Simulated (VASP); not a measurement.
# Nb (I4/mmm) in VASP: further runs, part 3 of 3

VASP 6.6.1. The steps go on from the part before.

### Step 4. Single point, PBEsol

Contents of INCAR:

```
ALGO = Fast
EDIFF = 1E-7
ENCUT = 520
GGA = PS
ISIF = 2
ISMEAR = 0
LASPH = True
LCHARG = True
LELF = True
LREAL = False
LVHAR = True
LWAVE = False
NBANDS = 12
NELM = 80
PREC = Accurate
SIGMA = 0.15
```

Contents of KPOINTS:

```
k-points
0
Gamma
  22 22 22
```

Contents of POSCAR:

```
Nb
1.0
    0.0000000000      2.1746085735      2.0006398876
    2.1746085735      0.0000000000      2.0006398876
    2.1746085735      2.1746085735      0.0000000000
Nb
1
Direct
    0.0000000000      0.0000000000      0.0000000000
```

Potentials or basis: VASP PAW PBE potentials, release 64 (Nb_sv).

The run is started by

```sh
$ cat potpaw_PBE.64/Nb_sv/POTCAR > POTCAR
$ mpirun -np 1 vasp_std > vasp.out
```

OUTCAR:

```text
EDIFF = 1E-7
   ENCUT = 520
   GGA = PS
   ISIF = 2
   ISMEAR = 0
   LASPH = True
   LREAL = False
   NELM = 80
   PREC = Accurate

 ion  position               nearest neighbor table
   1  0.000  0.000  0.000-

  LATTYP: Found a body centered tetragonal cell.
 ALAT       =     3.0753609375
 C/A-ratio  =     1.3010764774

  Lattice vectors:

 A1 = (   0.0000000000,  -2.1746085735,  -2.0006398876)
 A2 = (   0.0000000000,   2.1746085735,  -2.0006398876)
 A3 = (   2.1746085735,   0.0000000000,   2.0006398876)

Analysis of symmetry for initial positions (statically):
=====================================================================
 Subroutine PRICEL returns:
 Original cell was already a primitive cell.

 Routine SETGRP: Setting up the symmetry group for a
 body centered tetragonal supercell.

 Subroutine GETGRP returns: Found 16 space group operations
 (whereof 16 operations were pure point group operations)
 out of a pool of 16 trial point group operations.

The static configuration has the point symmetry D_4h.

Analysis of symmetry for dynamics (positions and initial velocities):
=====================================================================
 Subroutine PRICEL returns:
 Original cell was already a primitive cell.

 Routine SETGRP: Setting up the symmetry group for a
 body centered tetragonal supercell.

 Subroutine GETGRP returns: Found 16 space group operations
 (whereof 16 operations were pure point group operations)
 out of a pool of 16 trial point group operations.

The dynamic configuration has the point symmetry D_4h.

 Subroutine INISYM returns: Found 16 space group operations
 (whereof 16 operations are pure point group operations),
 and found     1 'primitive' translations

----------------------------------------------------------------------------------------

                                     Primitive cell

  volume of cell :      18.9217

  direct lattice vectors                    reciprocal lattice vectors
     0.000000000  2.174608574  2.000639888    -0.229926436  0.229926436  0.249920040
     2.174608574  0.000000000  2.000639888     0.229926436 -0.229926436  0.249920040
     2.174608574  2.174608574  0.000000000     0.229926436  0.229926436 -0.249920040

  length of vectors
     2.954908189  2.954908189  3.075360937     0.410112617  0.410112617  0.410112617

  position of ions in fractional coordinates (direct lattice)
     0.000000000  0.000000000  0.000000000

  ion indices of the primitive-cell ions
   primitive index   ion index
                 1           1

----------------------------------------------------------------------------------------

 KPOINTS: k-points

Automatic generation of k-mesh.
 Grid dimensions read from file:
 generate k-points for:   22   22   22

 Generating k-lattice:

  Cartesian coordinates                     Fractional coordinates (reciprocal lattice)
    -0.010451202  0.010451202  0.011360002     0.045454545  0.000000000  0.000000000
     0.010451202 -0.010451202  0.011360002     0.000000000  0.045454545  0.000000000
     0.010451202  0.010451202 -0.011360002     0.000000000  0.000000000  0.045454545

  Length of vectors
     0.018641483  0.018641483  0.018641483

  Shift w.r.t. Gamma in fractional coordinates (k-lattice)
     0.000000000  0.000000000  0.000000000

 Subroutine IBZKPT returns following result:
 ===========================================

 Found    834 irreducible k-points:

 Following reciprocal coordinates:
            Coordinates               Weight
  0.000000  0.000000  0.000000      1.000000
  0.045455 -0.000000  0.000000      8.000000
  0.090909 -0.000000  0.000000      8.000000
  0.136364  0.000000  0.000000      8.000000
  0.181818  0.000000  0.000000      8.000000
  0.227273 -0.000000  0.000000      8.000000
[... 16 lines left out ...]
  0.500000  0.045455  0.000000      8.000000
 -0.454545  0.045455  0.000000      8.000000
 [... further k-points ...]
   k-points           NKPTS =    834   k-points in BZ     NKDIM =    834   number of bands    NBANDS=     12
   number of dos      NEDOS =    301   number of ions     NIONS =      1
   total plane-waves  NPLWV =  13824
   dimension x,y,z NGX =    24 NGY =   24 NGZ =   24
   dimension x,y,z NGXF=    48 NGYF=   48 NGZF=   48
   ions per type =               1
   NGX,Y,Z   is equivalent  to a cutoff of  13.50, 13.50, 12.97 a.u.
   NGXF,Y,Z  is equivalent  to a cutoff of  27.01, 27.01, 25.95 a.u.
 SYSTEM =  unknown system
   PREC   = accura    normal or accurate (medium, high low for compatibility)
   ISTART =      0    job   : 0-new  1-cont  2-samecut
   ICHARG =      2    charge: 1-file 2-atom 10-const
   ISPIN  =      1    spin polarized calculation?
   LNONCOLLINEAR =      F non collinear calculations
   LSORBIT =      F    spin-orbit coupling
   LASPH  =      T    aspherical Exc in radial PAW
   ENCUT  =  520.0 eV  38.22 Ry    6.18 a.u.   5.49  5.49  5.72*2*pi/ulx,y,z
   NELM   =     80;   NELMIN=  2; NELMDL= -5     # of ELM steps
   EDIFF  = 0.1E-06   stopping-criterion for ELM
   LREAL  =      F    real-space projection
   EDIFFG = 0.1E-05   stopping-criterion for IOM
   NSW    =      0    number of steps for IOM
   IBRION =     -1    ionic relax: 0-MD 1-quasi-New 2-CG
   NFREE  =      0    steps in history (QN), initial steepest desc. (CG)
   ISIF   =      2    stress and relaxation
   ISYM   =      2    0-nonsym 1-usesym 2-fastsym
   POTIM  = 0.5000    time-step for ionic-motion
   TEBEG  =    0.0;   TEEND  =   0.0 temperature during run
   PSTRESS=    0.0 pullay stress
   NELECT =      13.0000    total number of electrons
   NUPDOWN=      -1.0000    fix difference up-down
   EMIN   =  10.00;   EMAX   =-10.00  energy-range for DOS
   EFERMI =   0.00;   METHOD = LEGACY
   ISMEAR =     0;   SIGMA  =   0.15  broadening in eV -4-tet -1-fermi 0-gaus
   EFERMI_NEDOS =   21; number of points for ismear=-14 and -15
   IALGO  =     68    algorithm
   IMIX   =      4    mixing-type and parameters
     AMIX     =   0.40;   BMIX     =  1.00
     AMIX_MAG =   1.60;   BMIX_MAG =  1.00
  volume/ion in A,a.u.               =      18.92       127.69
  Fermi-wavevector in a.u.,A,eV,Ry     =   1.444560  2.729823 28.392005  2.086754
  Thomas-Fermi vector in A             =   2.562841
   LORBIT       =      0    0 simple, 1 ext, 2 COOP (PROOUT), +10 PAW based schemes
   GGA     = PS    functional components
   LHFCALC =     F    Hartree Fock is set to
   AEXX    =    0.0000 exact exchange contribution
   IVDW    =     0    specifies the selected vdW correction
   LEPSILON=     F    determine dielectric tensor
   LRPA    =     F    only Hartree local field effects (RPA)
 non-spin polarized calculation
 RMM-DIIS sequential band-by-band and
 Gauss-broadening in eV      SIGMA  =   0.15
  energy-cutoff  :      520.00
  volume of cell :       18.92
 maximum number of plane-waves:       522
 NGX is ok and might be reduce to    24

 number of electron      13.0000000 magnetization

 Free energy of the ion-electron system (eV)
  ---------------------------------------------------
  ext. energy  EPLUGINS =         0.00000000
  ---------------------------------------------------
  free energy    TOTEN  =       -10.65887094 eV

  energy without entropy =      -10.64252727  energy(sigma->0) =      -10.65069911

 E-fermi :  10.6551     XC(G=0): -12.3768

 val. band max:       10.6510996664   @ k =  -0.3182   0.1818   0.1364
 cond. band min:      10.6562788271   @ k =  -0.3182   0.0909   0.0000
 fundamental gap:      0.0051791608
 Fermi energy:        10.6551463895

 k-point     1 :       0.0000    0.0000    0.0000
  band No.  band energies     occupation
      1     -43.9753      2.00000
      2     -19.3973      2.00000
      3     -19.3942      2.00000
      4     -19.3942      2.00000
      5       4.4911      2.00000
      6      10.5769      1.53906
      7      10.5769      1.53906
      8      11.4840      0.00000
      9      12.7489      0.00000
     10      13.9095      0.00000
     11      22.6442      0.00000
     12      26.4503      0.00000
[... 331 lines left out ...]
 k-point    24 :      -0.4545    0.0455    0.0000
  band No.  band energies     occupation
      1     -43.7849      2.00000
      2     -20.5497      2.00000
      3     -19.6117      2.00000
      4     -19.5034      2.00000
      5       6.9705      2.00000
      6      10.2089      1.99997
      7      11.0099      0.00082
      8      11.9665      0.00000
      9      15.2382      0.00000
     10      15.4874      0.00000
     11      21.1293      0.00000
     12      22.5022      0.00000

 [... further k-points ...]

------------------------ aborting loop because EDIFF is reached ----------------------------------------

  FORCE on cell =-STRESS in cart. coord.  units (eV):
  Direction    XX          YY          ZZ          XY          YZ          ZX
  --------------------------------------------------------------------------------------
  -------------------------------------------------------------------------------------
  Total       -0.3349890     -0.3349890     -2.2626440      0.0000000      0.0000000      0.0000000
  in kB      -28.3648217    -28.3648217   -191.5868523      0.0000000      0.0000000      0.0000000
  external PRESSURE =     -82.7721652 kB  Pullay stress =       0.0000000 kB

 VOLUME and BASIS-vectors are now :
 -----------------------------------------------------------------------------
  energy-cutoff  :      520.00
  volume of cell :       18.92
      direct lattice vectors                 reciprocal lattice vectors
     0.000000000  2.174608574  2.000639888    -0.229926436  0.229926436  0.249920040
     2.174608574  0.000000000  2.000639888     0.229926436 -0.229926436  0.249920040
     2.174608574  2.174608574  0.000000000     0.229926436  0.229926436 -0.249920040

 POSITION                                       TOTAL-FORCE (eV/Angst)
 -----------------------------------------------------------------------------------
      0.00000      0.00000      0.00000         0.000000      0.000000      0.000000
 -----------------------------------------------------------------------------------
    total drift:                                0.000000      0.000000     -0.000000

  FREE ENERGIE OF THE ION-ELECTRON SYSTEM (eV)
  ---------------------------------------------------
  free  energy   TOTEN  =       -10.6588709374 eV

  energy  without entropy=      -10.6425272727  energy(sigma->0) =      -10.65069911
```

Run time: 3.1 min. Hardware: 1 thread of Intel Xeon Platinum 8488C (Sapphire Rapids), shared host; peak memory 0.29 GiB.

What came out:

| Quantity | Value |
| --- | --- |
| Free energy | -10.6589 eV |
| Pressure | -8.3 GPa |
| Band gap on the k mesh | zero (an odd number of electrons rules out a gap without spin polarisation) |

Levels at points of the mesh, in eV from the Fermi level:
```tsv
k point	band 3	band 4	band 5	band 6	band 7	band 8	band 9	band 10
(0.00, 0.00, 0.00)	-30.05	-30.05	-6.16	-0.08	-0.08	0.83	2.09	3.25
(0.50, 0.00, 0.00)	-30.27	-30.14	-3.76	-0.52	0.57	1.42	4.38	5.01
(0.50, 0.50, 0.00)	-30.57	-30.57	-3.96	-3.34	4.61	4.66	5.27	5.27
(0.50, 0.00, 0.50)	-30.50	-30.33	-3.94	-3.09	3.12	4.57	4.79	5.63
```

Caveat: the stress differs along the axes, from -19 to -3 GPa; the PAW data sets were made with another functional, which shifts forces and pressure a little.

### Step 5. Single point, PBEsol

Contents of INCAR:

```
SYSTEM = Nb
  ALGO = Fast
  EDIFF = 1E-6
  ENCUT = 520
  GGA = PS
  ISIF = 2
  ISMEAR = 0
  LASPH = .True.
  LCHARG = .True.
  LELF = .True.
  LREAL = .False.
  LVHAR = .True.
  LWAVE = .False.
  NBANDS = 12
  NELM = 60
  PREC = Accurate
  SIGMA = 0.15
```

Contents of KPOINTS:

```
k-points
0
Gamma
  22 22 22
  0 0 0
```

Contents of POSCAR:

```
Nb
1.0
    0.0000000000      2.0488624825      2.2537487308
    2.0488624825      0.0000000000      2.2537487308
    2.0488624825      2.0488624825      0.0000000000
Nb
1
Direct
    0.0000000000      0.0000000000      0.0000000000
```

The run is started by

```sh
$ cat potpaw_PBE.64/Nb_sv/POTCAR > POTCAR
$ mpirun -np 1 vasp_std > vasp.out
```

Run time: 2.3 min. Hardware: 1 thread of Intel Xeon Platinum 8488C (Sapphire Rapids), shared host; peak memory 0.29 GiB.

The run converged. Its results:

```
Free energy            : -10.6639 eV
Pressure               : -8.4 GPa
Band gap on the k mesh : zero (an odd number of electrons rules out a gap without spin polarisation)
```

Stress tensor (GPa, compression positive):
```
-13.11   0.00   0.00
  0.00 -13.11   0.00
  0.00   0.00   1.13
```

Levels at points of the mesh, in eV from the Fermi level:
```csv
k point,band 3,band 4,band 5,band 6,band 7,band 8,band 9,band 10
"(0.00, 0.00, 0.00)",-30.04,-30.04,-6.17,-0.54,0.60,0.60,1.87,3.46
"(0.50, 0.00, 0.00)",-30.30,-30.11,-3.76,-0.55,0.58,1.42,4.41,4.95
"(0.50, 0.50, 0.00)",-30.34,-30.34,-3.93,-3.11,2.52,4.79,5.18,5.18
"(0.50, 0.00, 0.50)",-30.65,-30.43,-3.98,-3.22,4.16,4.49,4.61,5.86
```

Caveat: the stress differs along the axes, from -13 to 1 GPa; the PAW data sets were made with another functional, which shifts forces and pressure a little.

### Step 6. Single point, PBEsol

Contents of INCAR:

```
ALGO = Fast
EDIFF = 1E-6
ENCUT = 520
GGA = PS
ISIF = 2
ISMEAR = 0
LASPH = True
LCHARG = False
LREAL = False
LWAVE = False
NBANDS = 12
NELM = 60
PREC = Accurate
SIGMA = 0.15
```

Contents of KPOINTS:

```
k-points
0
Gamma
  22 22 22
```

Contents of POSCAR:

```
Nb
1.0
    0.0000000000      2.4415891490      1.5870329468
    2.4415891490      0.0000000000      1.5870329468
    2.4415891490      2.4415891490      0.0000000000
Nb
1
Direct
    0.0000000000      0.0000000000      0.0000000000
```

Potentials or basis: VASP PAW PBE potentials, release 64 (Nb_sv).

The run is started by

```sh
$ cat potpaw_PBE.64/Nb_sv/POTCAR > POTCAR
$ mpirun -np 1 vasp_std > vasp.out
```

Wall time 2.8 min (1 thread of Intel Xeon Platinum 8488C (Sapphire Rapids), shared host); peak memory 0.29 GiB.

The run converged. Its results:

```
Free energy            : -10.8803 eV
Pressure               : -12.0 GPa
Band gap on the k mesh : zero (an odd number of electrons rules out a gap without spin polarisation)
```

Stress tensor (GPa, compression positive):
```
-14.20   0.00   0.00
  0.00 -14.20   0.00
  0.00   0.00  -7.57
```

Levels at points of the mesh, in eV from the Fermi level:
```csv
k point,band 3,band 4,band 5,band 6,band 7,band 8,band 9,band 10
"(0.00, 0.00, 0.00)",-29.78,-29.77,-5.90,-0.20,0.72,0.72,2.41,3.65
"(0.50, 0.00, 0.00)",-30.16,-29.83,-3.58,-1.83,2.25,3.10,4.35,5.98
"(0.50, 0.50, 0.00)",-30.64,-30.44,-3.58,-3.39,5.20,5.20,5.49,7.96
"(0.50, 0.00, 0.50)",-30.09,-29.74,-3.52,-0.86,1.65,2.30,3.39,5.86
```

Caveat: the stress differs along the axes, from -14 to -8 GPa; the PAW data sets were made with another functional, which shifts forces and pressure a little.

### Step 7. Overview

```csv
cell,further INCAR settings,gap on the mesh (eV),pressure (GPa)
"a = 2.914, b = 2.914, c = 3.249 Å, angles 56.1, 56.1, 67.8°, 1 atom",ALGO = Fast; EDIFF = 1e-06; NBANDS = 12,none,-11.8
"a = 3.178, b = 3.178, c = 2.741 Å, angles 64.5, 64.5, 51.1°, 1 atom",ALGO = Fast; EDIFF = 1e-07; NBANDS = 12,none,-9.4
"a = 2.955, b = 2.955, c = 3.075 Å, angles 58.6, 58.6, 62.7°, 1 atom",ALGO = Fast; EDIFF = 1e-07; NBANDS = 12,none,-8.3
"a = 3.046, b = 3.046, c = 2.898 Å, angles 61.6, 61.6, 56.8°, 1 atom",ALGO = Fast; EDIFF = 1e-06; NBANDS = 12,none,-8.4
"a = 2.912, b = 2.912, c = 3.453 Å, angles 53.6, 53.6, 72.7°, 1 atom",ALGO = Fast; EDIFF = 1e-06; NBANDS = 12,none,-12.0
```

Alike in all rows: task single point; level PBEsol; potentials or basis VASP PAW PBE potentials, release 64 (Nb_sv); no spin polarisation; k mesh 22 × 22 × 22; cutoff (eV) 520; smearing gaussian 0.15 eV.

Caveats: the PAW data sets were made with another functional, which shifts forces and pressure a little; the stress differs along the axes, from -19 to -8 GPa (at least some runs); the cell stands under tension (at least some runs); the stress differs along the axes, from -19 to -3 GPa (at least some runs); the stress differs along the axes, from -13 to 1 GPa (at least some runs); the stress differs along the axes, from -14 to -8 GPa (at least some runs).

Absolute energies hang on the potentials; compare differences alone.
